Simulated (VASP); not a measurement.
# Li (C2/c) in VASP: notebook

Li is run at these levels: r2SCAN; tasks: single point.

All numbers are computed with VASP 6.6.1; they aren't measurements. Logs are shortened: lines on timing, memory, paths and dates and some standing lists are left out, and cuts for length are marked.

### 1 The cell of the first run

The structure is monoclinic, space group C2/c (No. 15). The conventional cell has a = 3.186 Å, b = 5.504 Å, c = 5.174 Å, α = 90.00°, β = 90.27°, γ = 90.00°. Li (site symmetry 2) has 12 Li at 3.17 to 3.19 Å within 4.2 Å.

This isn't the form of Li at room conditions, which is bcc.

### 2 Single point, r2SCAN (22.68 Å³/atom)

POSCAR

```
Li
1.0
   -2.1333838497      1.7586566319      1.5708478125
    1.7586566319     -2.1333838497      1.5708478125
    3.9792740493      3.9792740493     -2.2571613984
Li
2
Direct
    0.9581586218      0.0418413782      0.0000000000
    0.7918413782      0.2081586218      0.5000000000
```

INCAR.step1

```
PREC = Accurate
ENCUT = 520
ISMEAR = -1
SIGMA = 0.1
LREAL = F
LASPH = T
NELM = 60
NBANDS = 10
GGA = PE
ALGO = Normal
EDIFF = 1E-4
LWAVE = T
LCHARG = F
```

INCAR.step2

```
PREC = Accurate
ENCUT = 520
EDIFF = 1E-6
ISMEAR = -1
SIGMA = 0.1
LREAL = F
LASPH = T
NELM = 60
ALGO = Normal
ISIF = 2
LWAVE = F
LCHARG = T
METAGGA = R2SCAN
LMIXTAU = T
LELF = T
LVHAR = T
NBANDS = 10
ISTART = 1
```

KPOINTS

```
regular mesh
0
Gamma
  15 15 7
```

Potentials or basis: VASP PAW PBE potentials, release 64 (Li_sv).

The run is started by

```console
> cat potpaw_PBE.64/Li_sv/POTCAR > POTCAR
> cp INCAR.step1 INCAR
> mpirun -np 1 vasp_std > vasp.out
> cp INCAR.step2 INCAR
> mpirun -np 1 vasp_std > vasp.out
```

OUTCAR:

```text
PREC = Accurate
   ENCUT = 520
   EDIFF = 1E-6
   ISMEAR = -1
   LREAL = F
   LASPH = T
   NELM = 60
   ISIF = 2
   METAGGA = R2SCAN
   ISTART = 1

 ion  position               nearest neighbor table
   1  0.958  0.042  0.000-
   2  0.792  0.208  0.500-

  Warning from LATTYP: Got some problem with cell dimensions!
  Tried to take original basis but could not verify dimensions!
  LATTYP: Found a base centered monoclinic cell.
 ALAT       =     3.1860778986
 B/A-ratio  =     1.7275712050
 C/A-ratio  =     1.6238686393
 COS(beta)  =    -0.0047011349

  Lattice vectors:

 A1 = (   2.1333838497,  -1.7586566319,  -1.5708478125)
 A2 = (  -1.7586566319,   2.1333838497,  -1.5708478125)
 A3 = (   3.6045468315,   3.6045468315,   0.8845342266)

Analysis of symmetry for initial positions (statically):
=====================================================================
 Subroutine PRICEL returns:
 Original cell was already a primitive cell.

 Routine SETGRP: Setting up the symmetry group for a
 base centered monoclinic supercell.

 Subroutine GETGRP returns: Found  4 space group operations
 (whereof  2 operations were pure point group operations)
 out of a pool of  4 trial point group operations.

The static configuration has the point symmetry C_2 .
 The point group associated with its full space group is C_2h.

Analysis of symmetry for dynamics (positions and initial velocities):
=====================================================================
 Subroutine PRICEL returns:
 Original cell was already a primitive cell.

 Routine SETGRP: Setting up the symmetry group for a
 base centered monoclinic supercell.

 Subroutine GETGRP returns: Found  4 space group operations
 (whereof  2 operations were pure point group operations)
 out of a pool of  4 trial point group operations.

The dynamic configuration has the point symmetry C_2 .
 The point group associated with its full space group is C_2h.

 Subroutine INISYM returns: Found  4 space group operations
 (whereof  2 operations are pure point group operations),
 and found     1 'primitive' translations

----------------------------------------------------------------------------------------

                                     Primitive cell

  volume of cell :      45.3650

  direct lattice vectors                    reciprocal lattice vectors
    -2.133383850  1.758656632  1.570847813    -0.031642042  0.225292593  0.341397214
     1.758656632 -2.133383850  1.570847813     0.225292593 -0.031642042  0.341397214
     3.979274049  3.979274049 -2.257161398     0.134769071  0.134769071  0.032149288

  length of vectors
     3.179899786  3.179899786  6.063334190     0.410256053  0.410256053  0.193284716

  position of ions in fractional coordinates (direct lattice)
     0.958158622  0.041841378  1.000000000
     0.791841378  0.208158622  0.500000000

  ion indices of the primitive-cell ions
   primitive index   ion index
                 1           1
                 2           2

----------------------------------------------------------------------------------------

 KPOINTS: regular mesh

Automatic generation of k-mesh.
 Grid dimensions read from file:
 generate k-points for:   15   15    7

 Generating k-lattice:

  Cartesian coordinates                     Fractional coordinates (reciprocal lattice)
    -0.002109469  0.015019506  0.022759814     0.066666667  0.000000000  0.000000000
     0.015019506 -0.002109469  0.022759814     0.000000000  0.066666667  0.000000000
     0.019252724  0.019252724  0.004592755     0.000000000  0.000000000  0.142857143

  Length of vectors
     0.027350404  0.027350404  0.027612102

  Shift w.r.t. Gamma in fractional coordinates (k-lattice)
     0.000000000  0.000000000  0.000000000

 Subroutine IBZKPT returns following result:
 ===========================================

 Found    424 irreducible k-points:

 Following reciprocal coordinates:
            Coordinates               Weight
  0.000000  0.000000  0.000000      1.000000
  0.066667  0.000000  0.000000      4.000000
  0.133333  0.000000  0.000000      4.000000
  0.200000  0.000000  0.000000      4.000000
  0.266667  0.000000  0.000000      4.000000
  0.333333  0.000000  0.000000      4.000000
[... 16 lines left out ...]
  0.133333  0.133333  0.000000      2.000000
  0.200000  0.133333  0.000000      4.000000
 [... further k-points ...]
   k-points           NKPTS =    424   k-points in BZ     NKDIM =    424   number of bands    NBANDS=     10
   number of dos      NEDOS =    301   number of ions     NIONS =      2
   total plane-waves  NPLWV =  27648
   dimension x,y,z NGX =    24 NGY =   24 NGZ =   48
   dimension x,y,z NGXF=    48 NGYF=   48 NGZF=   96
   ions per type =               2
   NGX,Y,Z   is equivalent  to a cutoff of  12.55, 12.55, 13.16 a.u.
   NGXF,Y,Z  is equivalent  to a cutoff of  25.09, 25.09, 26.32 a.u.
 SYSTEM =  unknown system
   PREC   = accura    normal or accurate (medium, high low for compatibility)
   ISTART =      1    job   : 0-new  1-cont  2-samecut
   ICHARG =      0    charge: 1-file 2-atom 10-const
   ISPIN  =      1    spin polarized calculation?
   LNONCOLLINEAR =      F non collinear calculations
   LSORBIT =      F    spin-orbit coupling
   LASPH  =      T    aspherical Exc in radial PAW
   ENCUT  =  520.0 eV  38.22 Ry    6.18 a.u.   5.91  5.91 11.27*2*pi/ulx,y,z
   NELM   =     60;   NELMIN=  2; NELMDL=  0     # of ELM steps
   EDIFF  = 0.1E-05   stopping-criterion for ELM
   LREAL  =      F    real-space projection
   EDIFFG = 0.1E-04   stopping-criterion for IOM
   NSW    =      0    number of steps for IOM
   IBRION =     -1    ionic relax: 0-MD 1-quasi-New 2-CG
   NFREE  =      0    steps in history (QN), initial steepest desc. (CG)
   ISIF   =      2    stress and relaxation
   ISYM   =      2    0-nonsym 1-usesym 2-fastsym
   POTIM  = 0.5000    time-step for ionic-motion
   TEBEG  =    0.0;   TEEND  =   0.0 temperature during run
   PSTRESS=    0.0 pullay stress
   NELECT =       6.0000    total number of electrons
   NUPDOWN=      -1.0000    fix difference up-down
   EMIN   =  10.00;   EMAX   =-10.00  energy-range for DOS
   EFERMI =   0.00;   METHOD = LEGACY
   ISMEAR =    -1;   SIGMA  =   0.10  broadening in eV -4-tet -1-fermi 0-gaus
   EFERMI_NEDOS =   21; number of points for ismear=-14 and -15
   IALGO  =     38    algorithm
   IMIX   =      4    mixing-type and parameters
     AMIX     =   0.40;   BMIX     =  1.00
     AMIX_MAG =   1.60;   BMIX_MAG =  1.00
  volume/ion in A,a.u.               =      22.68       153.07
  Fermi-wavevector in a.u.,A,eV,Ry     =   0.834100  1.576221  9.465886  0.695723
  Thomas-Fermi vector in A             =   1.947435
   LORBIT       =      0    0 simple, 1 ext, 2 COOP (PROOUT), +10 PAW based schemes
   METAGGA = R2SCAN    functional components
   LHFCALC =     F    Hartree Fock is set to
   AEXX    =    0.0000 exact exchange contribution
   IVDW    =     0    specifies the selected vdW correction
   LEPSILON=     F    determine dielectric tensor
   LRPA    =     F    only Hartree local field effects (RPA)
 non-spin polarized calculation
  energy-cutoff  :      520.00
  volume of cell :       45.37
 maximum number of plane-waves:      1244
   NGX = 11   NGY = 11   NGZ = 23

 number of electron       6.0000007 magnetization

 Free energy of the ion-electron system (eV)
  ---------------------------------------------------
  ext. energy  EPLUGINS =         0.00000000
  ---------------------------------------------------
  free energy    TOTEN  =        -4.77180152 eV

  energy without entropy =       -4.73958391  energy(sigma->0) =       -4.75569272

 E-fermi :   0.3462     XC(G=0):  -7.1609

 val. band max:        0.3449054504   @ k =   0.2667   0.2000  -0.0000
 cond. band min:       0.3505719496   @ k =   0.4667   0.0667   0.4286
 fundamental gap:      0.0056664992
 Fermi energy:         0.3461992547

 k-point     1 :       0.0000    0.0000    0.0000
  band No.  band energies     occupation
      1     -47.9963      2.00000
      2     -47.9841      2.00000
      3      -3.3279      2.00000
      4       0.4050      0.71415
      5       3.2278      0.00000
      6      13.0891      0.00000
      7      13.1335      0.00000
      8      14.4549      0.00000
      9      14.4932      0.00000
     10      15.4038      0.00000

 k-point     2 :       0.0667    0.0000    0.0000
  band No.  band energies     occupation
      1     -47.9956      2.00000
      2     -47.9839      2.00000
      3      -3.2343      2.00000
      4       0.3648      0.90737
      5       3.4417      0.00000
      6      12.2301      0.00000
      7      12.5455      0.00000
      8      14.4049      0.00000
      9      14.9204      0.00000
     10      15.0824      0.00000

 k-point     3 :       0.1333    0.0000    0.0000
  band No.  band energies     occupation
      1     -47.9940      2.00000
      2     -47.9836      2.00000
      3      -2.9535      2.00000
      4       0.2943      1.25405
      5       4.0230      0.00000
      6      10.5940      0.00000
      7      11.6986      0.00000
      8      13.9893      0.00000
      9      14.0955      0.00000
     10      14.8718      0.00000

 k-point     4 :       0.2000    0.0000    0.0000
  band No.  band energies     occupation
      1     -47.9915      2.00000
      2     -47.9833      2.00000
      3      -2.4854      2.00000
      4       0.2760      1.33705
      5       4.8444      0.00000
      6       8.9609      0.00000
      7      10.9838      0.00000
      8      11.7983      0.00000
      9      13.4064      0.00000
     10      13.9832      0.00000
[... 222 lines left out ...]
 k-point    22 :      -0.0667    0.0667    0.0000
  band No.  band energies     occupation
      1     -47.9958      2.00000
      2     -47.9838      2.00000
      3      -3.2544      2.00000
      4       0.4986      0.35770
      5       3.2608      0.00000
      6      12.2564      0.00000
      7      12.4828      0.00000
      8      14.4537      0.00000
      9      14.9149      0.00000
     10      15.3164      0.00000

 k-point    23 :       0.1333    0.1333    0.0000
  band No.  band energies     occupation
      1     -47.9899      2.00000
      2     -47.9835      2.00000
      3      -2.1227      2.00000
      4       0.0648      1.88690
      5       5.7177      0.00000
      6       8.6937      0.00000
      7       9.5188      0.00000
      8      11.5258      0.00000
      9      11.8755      0.00000
     10      12.9666      0.00000

 k-point    24 :       0.2000    0.1333    0.0000
  band No.  band energies     occupation
      1     -47.9872      2.00000
      2     -47.9831      2.00000
      3      -1.4272      2.00000
      4       0.1567      1.73870
      5       6.5200      0.00000
      6       7.5712      0.00000
      7       8.3460      0.00000
      8      10.0234      0.00000
      9      10.9444      0.00000
     10      12.4771      0.00000

 [... further k-points ...]

------------------------ aborting loop because EDIFF is reached ----------------------------------------

  FORCE on cell =-STRESS in cart. coord.  units (eV):
  Direction    XX          YY          ZZ          XY          YZ          ZX
  --------------------------------------------------------------------------------------
  -------------------------------------------------------------------------------------
  Total       -0.2401235     -0.2401235     -0.2342899     -0.0135652     -0.0071936     -0.0071936
  in kB       -8.4805505     -8.4805505     -8.2745232     -0.4790884     -0.2540603     -0.2540604
  external PRESSURE =      -8.4118747 kB  Pullay stress =       0.0000000 kB

 VOLUME and BASIS-vectors are now :
 -----------------------------------------------------------------------------
  energy-cutoff  :      520.00
  volume of cell :       45.37
      direct lattice vectors                 reciprocal lattice vectors
    -2.133383850  1.758656632  1.570847813    -0.031642042  0.225292593  0.341397214
     1.758656632 -2.133383850  1.570847813     0.225292593 -0.031642042  0.341397214
     3.979274049  3.979274049 -2.257161398     0.134769071  0.134769071  0.032149288

 POSITION                                       TOTAL-FORCE (eV/Angst)
 -----------------------------------------------------------------------------------
     -1.97054      1.59581      1.57085         0.000479     -0.000479     -0.000000
      0.66641      2.93813      0.44227        -0.000479      0.000479      0.000000
 -----------------------------------------------------------------------------------
    total drift:                               -0.000000      0.000000      0.000000

  FREE ENERGIE OF THE ION-ELECTRON SYSTEM (eV)
  ---------------------------------------------------
  free  energy   TOTEN  =        -4.7718015247 eV

  energy  without entropy=       -4.7395839068  energy(sigma->0) =       -4.75569272
```

Wall time 11 min (1 thread of Intel Xeon Platinum 8259CL at 2.50GHz (Skylake/Cascade Lake), shared host); peak memory 0.27 GiB.

What came out:

- Free energy: -4.7718 eV
- Band gap on the k mesh: zero (bands 3 and 4 overlap by 4.62 eV)

Caveat: the cutoff is under 1.25 times the usual one of these potentials, so pressure, stress and relaxed cells hold a basis-set (Pulay) error; the PAW data sets were made with another functional, which shifts forces and pressure a little.

### 3 Single point, r2SCAN (23.52 Å³/atom)

This run uses another cell than the first one, of 23.52 Å³/atom.

POSCAR

```
Li
1.0
   -2.1594032903      1.7801057779      1.5900063814
    1.7801057779     -2.1594032903      1.5900063814
    4.0278065647      4.0278065647     -2.2846904700
Li
2
Direct
    0.9581586218      0.0418413782      0.0000000000
    0.7918413782      0.2081586218      0.5000000000
```

INCAR.step1

```
SYSTEM = Li
ALGO = Normal ; EDIFF = 1E-4
ENCUT = 520 ; GGA = PE
ISMEAR = -1 ; LASPH = .True.
LCHARG = .False. ; LREAL = .False.
LWAVE = .True. ; NBANDS = 10
NELM = 80 ; PREC = Accurate
SIGMA = 0.1
```

INCAR.step2

```
SYSTEM = Li
ALGO = Normal ; EDIFF = 1E-6
ENCUT = 520 ; ISIF = 2
ISMEAR = -1 ; ISTART = 1
LASPH = .True. ; LCHARG = .False.
LMIXTAU = .True. ; LREAL = .False.
LWAVE = .False. ; METAGGA = R2SCAN
NBANDS = 10 ; NELM = 80
PREC = Accurate ; SIGMA = 0.1
```

KPOINTS

```
k-points
0
Gamma
  15 15 7
  0 0 0
```

Potentials or basis: VASP PAW PBE potentials, release 64 (Li_sv).

The run is started by

```console
> cat potpaw_PBE.64/Li_sv/POTCAR > POTCAR
> cp INCAR.step1 INCAR
> mpirun -np 1 vasp_std > vasp.out
> cp INCAR.step2 INCAR
> mpirun -np 1 vasp_std > vasp.out
```

Wall time 8.6 min (1 thread of Intel Xeon Platinum 8259CL at 2.50GHz (Skylake/Cascade Lake), shared host); peak memory 0.27 GiB.

Results (log left out):

```
Free energy            : -4.7625 eV
Band gap on the k mesh : zero (bands 3 and 4 overlap by 4.54 eV)
```

Forces in eV/Å, atoms in the order of the input:
```
Li  -0.001  0.001  0.000
Li   0.001 -0.001  0.000
```

Levels at points of the mesh, in eV from the Fermi level:
```
           k point  band 1  band 2  band 3  band 4  band 5  band 6  band 7  band 8
(0.00, 0.00, 0.00)  -48.42  -48.41   -3.62    0.07    2.78   12.43   12.48   13.77
```

Caveat: the cutoff is under 1.25 times the usual one of these potentials, so pressure, stress and relaxed cells hold a basis-set (Pulay) error; the PAW data sets were made with another functional, which shifts forces and pressure a little.

### 4 Single point, r2SCAN

This run uses another cell than the first one, of 21.00 Å³/atom.

POSCAR

```
Li
1.0
   -2.0793507397      1.7141143957      1.5310622893
    1.7141143957     -2.0793507397      1.5310622893
    3.8784893018      3.8784893018     -2.1999933223
Li
2
Direct
    0.9581586218      0.0418413782      0.0000000000
    0.7918413782      0.2081586218      0.5000000000
```

INCAR.step1

```
  PREC = Accurate
  ENCUT = 520
  ISMEAR = -1
  SIGMA = 0.1
  LREAL = F
  LASPH = T
  NELM = 80
  ISYM = 0
  NBANDS = 10
  GGA = PE
  ALGO = Normal
  EDIFF = 1E-4
  LWAVE = T
  LCHARG = F
```

INCAR.step2

```
  PREC = Accurate
  ENCUT = 520
  EDIFF = 1E-6
  ISMEAR = -1
  SIGMA = 0.1
  LREAL = F
  LASPH = T
  NELM = 80
  ALGO = Normal
  ISIF = 2
  LWAVE = F
  LCHARG = F
  METAGGA = R2SCAN
  LMIXTAU = T
  ISYM = 0
  NBANDS = 10
  ISTART = 1
```

KPOINTS

```
regular mesh
0
Gamma
  12 12 8
```

The run is started by

```console
> cat potpaw_PBE.64/Li_sv/POTCAR > POTCAR
> cp INCAR.step1 INCAR
> mpirun -np 1 vasp_std > vasp.out
> cp INCAR.step2 INCAR
> mpirun -np 1 vasp_std > vasp.out
```

It took 15 min on 1 thread of Intel Xeon Platinum 8259CL at 2.50GHz (Skylake/Cascade Lake), shared host; peak memory 0.3 GiB.

The run converged. Its results:

- Free energy: -4.7839 eV
- Largest force: 0.003 eV/Å
- Band gap on the k mesh: zero (bands 3 and 4 overlap by 4.89 eV)

Forces in eV/Å, atoms in the order of the input:
```
Li  -0.002  0.002  0.000
Li   0.002 -0.002  0.000
```

Levels at points of the mesh, in eV from the Fermi level:
```
           k point  band 1  band 2  band 3  band 4  band 5  band 6  band 7  band 8
(0.00, 0.00, 0.00)  -48.18  -48.16   -3.78    0.04    3.12   13.43   13.48   14.86
(0.50, 0.00, 0.00)  -48.16  -48.16    0.73    0.76    3.66    3.70   10.56   10.56
(0.00, 0.50, 0.00)  -48.16  -48.16    0.73    0.76    3.66    3.70   10.56   10.56
(0.50, 0.50, 0.00)  -48.16  -48.16   -0.07    1.12    5.04    6.16    6.71    8.29
(0.00, 0.00, 0.50)  -48.17  -48.17   -2.58   -2.58    8.55    8.55   14.47   14.47
(0.50, 0.00, 0.50)  -48.16  -48.16   -0.08    1.10    5.02    6.14    6.70    8.28
(0.00, 0.50, 0.50)  -48.16  -48.16   -0.08    1.10    5.02    6.14    6.70    8.28
(0.50, 0.50, 0.50)  -48.16  -48.16    0.76    0.76    3.70    3.70   10.50   10.50
```

Caveat: the cutoff is under 1.25 times the usual one of these potentials, so pressure, stress and relaxed cells hold a basis-set (Pulay) error; the PAW data sets were made with another functional, which shifts forces and pressure a little.

### 5 Overview

```csv
cell,k mesh,gap on the mesh (eV)
"a = 3.180, b = 3.180, c = 6.063 Å, angles 105.1, 105.1, 119.9°, 2 atoms",15 × 15 × 7,none
"a = 3.219, b = 3.219, c = 6.137 Å, angles 105.1, 105.1, 119.9°, 2 atoms",15 × 15 × 7,none
"a = 3.099, b = 3.099, c = 5.910 Å, angles 105.1, 105.1, 119.9°, 2 atoms",12 × 12 × 8,none
```

Alike in all rows: task single point; level r2SCAN; potentials or basis VASP PAW PBE potentials, release 64 (Li_sv); no spin polarisation; cutoff (eV) 520; smearing fermi-dirac 0.1 eV.

Caveats: the cutoff is under 1.25 times the usual one of these potentials, so pressure, stress and relaxed cells hold a basis-set (Pulay) error; the PAW data sets were made with another functional, which shifts forces and pressure a little.

Total energies depend on the potentials used, so only differences within one code and one set of settings carry meaning.
